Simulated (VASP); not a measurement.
## TlPdN: relaxation of cell and atoms with PBE

Crystal: TlPdN.

```
CELL_PARAMETERS angstrom
4.49840 0.00000 0.00000
-2.24920 3.89573 0.00000
0.00000 0.00000 6.92768
ATOMIC_POSITIONS crystal
Tl 0.00000 0.00000 0.25000
Tl 0.00000 0.00000 0.75000
Pd 0.33333 0.66667 0.75000
Pd 0.66667 0.33333 0.25000
N 0.33333 0.66667 0.25000
N 0.66667 0.33333 0.75000
```

The cell was generated, and may not be a known phase.

```
Program                : VASP 6.6.1
Task                   : relaxation of cell and atoms
Functional             : PBE
Potentials or basis    : VASP PAW PBE potentials, release 64 (Tl_d, Pd, N)
Cutoff                 : 600 eV
k mesh                 : 3 × 3 × 2
Occupations            : gaussian, width 0.15 eV
Spin                   : no spin polarisation
Dipole correction      : no
Further INCAR settings : ALGO = Normal; EDIFF = 1e-07; IBRION = 2; EDIFFG = -0.08; NSW = 36; ISIF = 3
```

| Quantity | Value |
| --- | --- |
| Relaxed volume | 17.08 Å³/atom |
| Relaxed cell | a = 4.566 Å, b = 4.566 Å, c = 5.675 Å, α = 90.00°, β = 90.00°, γ = 120.00° |
| Space group after relaxing (to 0.1 Å) | P6_3/mmc (No. 194) |
| Energy gained by relaxing | 107.0 meV/atom |
| Ionic steps | 10 |
| Pressure after relaxing | 0.1 GPa |
| Band gap on the k mesh | zero (bands 28 and 29 overlap by 1.14 eV) |

Stress tensor (GPa, compression positive):
```
 0.12  0.00  0.00
 0.00  0.12  0.00
 0.00  0.00 -0.01
```

Step by step:
```csv
step,energy change (eV),largest force (eV/Å),pressure (GPa),volume (Å³)
1,0.0000,0.0000,-1.04,121.40
2,-0.1250,0.0000,-2.05,119.07
3,-0.4925,0.0000,-3.95,111.57
4,1.1375,0.0000,8.96,94.36
5,-0.5413,0.0000,-4.06,110.02
6,-0.5775,0.0000,-3.90,107.08
7,-0.6133,0.0000,-0.89,102.39
8,-0.6143,0.0000,-1.32,102.99
9,-0.6355,0.0000,-0.58,102.73
10,-0.6421,0.0000,0.08,102.47
```

Final structure:
```xyz
6
Lattice="4.5663 0.0000 0.0000 -2.2831 3.9545 0.0000 0.0000 0.0000 5.6748" Properties=species:S:1:pos:R:3 pbc="T T T"
Tl    0.0000    0.0000    1.4187
Tl    0.0000    0.0000    4.2561
Pd    0.0000    2.6363    4.2561
Pd    2.2831    1.3182    1.4187
N     0.0000    2.6363    1.4187
N     2.2831    1.3182    4.2561
```

Levels at points of the mesh, in eV from the Fermi level:
```
           k point  band 25  band 26  band 27  band 28  band 29  band 30  band 31  band 32
(0.00, 0.00, 0.00)    -0.86    -0.74    -0.02    -0.02     0.29     0.29     1.28     3.61
(0.00, 0.00, 0.50)     0.20     0.20     0.20     0.20     0.43     0.43     4.41     4.41
```

Wall time 8.8 min on 1 thread of Intel Xeon 8481C, on a shared host, peak memory 0.28 GiB.

Caveat: the k points lie up to 0.55 Å⁻¹ apart in the final cell, too coarse for converged energies and pressures of a metal; the volume moved by over 15 % at a fixed basis, so the end points are rough; spin-orbit coupling is left out, which moves the levels of the heavy elements.
